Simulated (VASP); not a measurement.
Crystal: Si2WC3.

```xyz
6
Lattice="3.1174 0.0000 0.0000 -1.5587 2.6998 0.0000 0.0000 0.0000 8.7901" Properties=species:S:1:pos:R:3 pbc="T T T"
Si    0.0000    1.7998    3.3227
Si    0.0000    1.7998    5.4674
W     0.0000    0.0000    0.0000
C     0.0000    1.7998    1.3800
C     0.0000    1.7998    7.4101
C     0.0000    0.0000    4.3950
```

| Property | Result |
| --- | --- |
| Program | VASP 6.6.1 |
| Task | relaxation of cell and atoms |
| Functional | PBE |
| Potentials or basis | VASP PAW PBE potentials, release 64 (Si, W_sv, C) |
| Cutoff | 600 eV |
| k mesh | 6 × 6 × 2 |
| Occupations | gaussian, width 0.2 eV |
| Spin | no spin polarisation |

At the start: pressure -20.5 GPa; volume 12.33 Å³/atom.

Q: How do energy, volume and symmetry change on relaxing?

A: Over 12 steps the energy falls by 287.6 meV/atom and the volume is 10.94 Å³/atom (-11.3 %); space group P-6m2 (No. 187, to 0.1 Å) before and after.

Step by step:
```
step  energy change (eV)  largest force (eV/Å)  pressure (GPa)  volume (Å³)
   1              0.0000                5.4654          -20.46        73.98
   2              0.1360                9.3325           43.11        58.35
   3             -1.5832                1.4471            0.91        65.15
   4             -1.5893                1.5667            2.31        64.80
   5             -1.5896                1.6311            3.05        64.63
   6             -1.6524                0.6579            1.05        65.09
   7             -1.7129                0.2118            1.42        64.91
   8             -1.7129                0.2379            1.43        64.90
   9             -1.7241                0.2218           -0.46        65.68
  10             -1.7241                0.2228           -0.47        65.68
  11             -1.7243                0.2037            0.22        65.63
  12             -1.7255                0.0567           -0.12        65.65
```

Final structure:
```
Si W C
1.0
     3.00595    0.00000    0.00000
    -1.50297    2.60323    0.00000
     0.00000    0.00000    8.39021
Si W C
2 1 3
Direct
  0.33333 0.66667 0.35826
  0.33333 0.66667 0.64174
  0.00000 0.00000 0.00000
  0.33333 0.66667 0.14827
  0.33333 0.66667 0.85173
  0.00000 0.00000 0.50000
```

Caveat: the k points lie up to 0.40 Å⁻¹ apart in the final cell, too coarse for converged energies and pressures of a metal; the relaxation stopped at a loose force limit of 0.08 eV/Å, so its end isn't a converged minimum.

The PBE cell relaxation behind this (6 atoms in its input) took 11 min of wall time on one MPI rank of Intel Xeon (Emerald Rapids). Launch command: `mpirun -np 1 vasp_std > vasp.out`. The host was shared with other jobs, which can slow a run.
